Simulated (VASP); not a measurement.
Wanted: the native input for a VASP 6.6.1 run.

```yaml
Task: single point
Functional: PBEsol
Potentials_or_basis: VASP PAW PBE potentials, release 64 (Mo_sv, Se)
Cutoff: 400 eV
k_mesh: 9 × 9 × 1
Occupations: fermi-dirac, width 0.05 eV
Spin: no spin polarisation
Dipole_correction: no
Further_INCAR_settings: ALGO = Normal; EDIFF = 1e-06; NBANDS = 20; NELMDL = -8
```

The structure of MoSe2 lies in POSCAR:

```
MoSe2
1.0
    3.3981986183     -0.0000002887      0.0000000000
   -1.6990990592      2.9429264749      0.0000000000
    0.0000000000      0.0000000000     18.0000000000
Mo Se
1 2
Direct
    0.3333330000      0.6666670000      0.5000000000
    0.6666670000      0.3333330000      0.5899140000
    0.6666670000      0.3333330000      0.4100860000
```

The input as run:

INCAR

```
SYSTEM = MoSe2
PREC = Accurate
ENCUT = 400
EDIFF = 1E-6
ISMEAR = -1
SIGMA = 0.05
LREAL = .FALSE.
LASPH = .TRUE.
NELM = 120
ALGO = Normal
ISIF = 2
LWAVE = .FALSE.
LCHARG = .TRUE.
GGA = PS
LELF = .TRUE.
LVHAR = .TRUE.
NBANDS = 20
GGA_COMPAT = .FALSE.
NELMDL = -8
```

KPOINTS

```
regular mesh
0
G
  9 9 1
  0 0 0
```

Potentials or basis: VASP PAW PBE potentials, release 64 (Mo_sv, Se).

Run with:

```sh
$ cat potpaw_PBE.64/Mo_sv/POTCAR potpaw_PBE.64/Se/POTCAR > POTCAR
$ mpirun -np 1 vasp_std > vasp.out
```

It gave:

| Item | Value |
| --- | --- |
| Largest force | 0.044 eV/Å |
| Band gap on the k mesh | 1.08 eV (least direct gap 1.21 eV) |

Caveat: there is no dipole correction, which matters where the two faces differ; the PAW data sets were made with another functional, which shifts forces and pressure a little.

Run time: 58 s on 1 thread of Intel Xeon 8481C, on a shared host, peak memory 0.25 GiB.
